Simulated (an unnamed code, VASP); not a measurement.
## One calculation of Li2S, two programs

File INCAR:

```
SYSTEM = Li2S
  PREC = Accurate
  ENCUT = 750
  EDIFF = 1E-6
  ISMEAR = 0
  SIGMA = 0.01
  LREAL = .FALSE.
  LASPH = .TRUE.
  NELM = 120
  ALGO = Normal
  ISIF = 2
  LWAVE = .FALSE.
  LCHARG = .FALSE.
  GGA = PE
  NBANDS = 13
  GGA_COMPAT = .FALSE.
```

The input KPOINTS:

```
regular mesh
0
G
  6 6 6
  0 0 0
```

Contents of POSCAR:

```
Li2S
1.0
    0.0000000000      2.8445000000      2.8445000000
    2.8445000000      0.0000000000      2.8445000000
    2.8445000000      2.8445000000      0.0000000000
Li S
2 1
Direct
    0.2517577782      0.2517577782      0.2482422218
    0.7500000000      0.7500000000      0.7500000000
    0.0000000000      0.0000000000      0.0000000000
```

Input for the unnamed code:

```yaml
crystal:
  lattice:
    - [0.0, 2.8445, 2.8445]
    - [2.8445, 0.0, 2.8445]
    - [2.8445, 2.8445, 0.0]
  atoms:
    - { symbol: Li, position: [0.2517577781683952, 0.2517577781683952, 0.24824222183160485] }
    - { symbol: Li, position: [0.75, 0.75, 0.75] }
    - { symbol: S, position: [0.0, 0.0, 0.0] }
basis:
  ecutwfc: 510.0
kpoints:
  mp_grid:
    grid: [6, 6, 6]
hamiltonian:
  xc: pbe
scf:
  occupations:
    method: fixed
output:
  polarization:
    string_points: 10
```

Alike in both runs: task single point; functional PBE; k mesh 6 × 6 × 6; no spin polarisation.

```csv
,VASP,unnamed code
version,VASP 6.6.1,unnamed code
potentials or method,"VASP PAW PBE potentials, release 64 (Li_sv, S), cutoff 750 eV","plane waves, PAW"
occupations,"gaussian, width 0.01 eV",fixed
valence electrons in the cell,12,12
```

```csv
,VASP,unnamed code,unnamed code less VASP
gap on the k mesh at the Fermi level (eV),3.38,3.38,+0.001
```
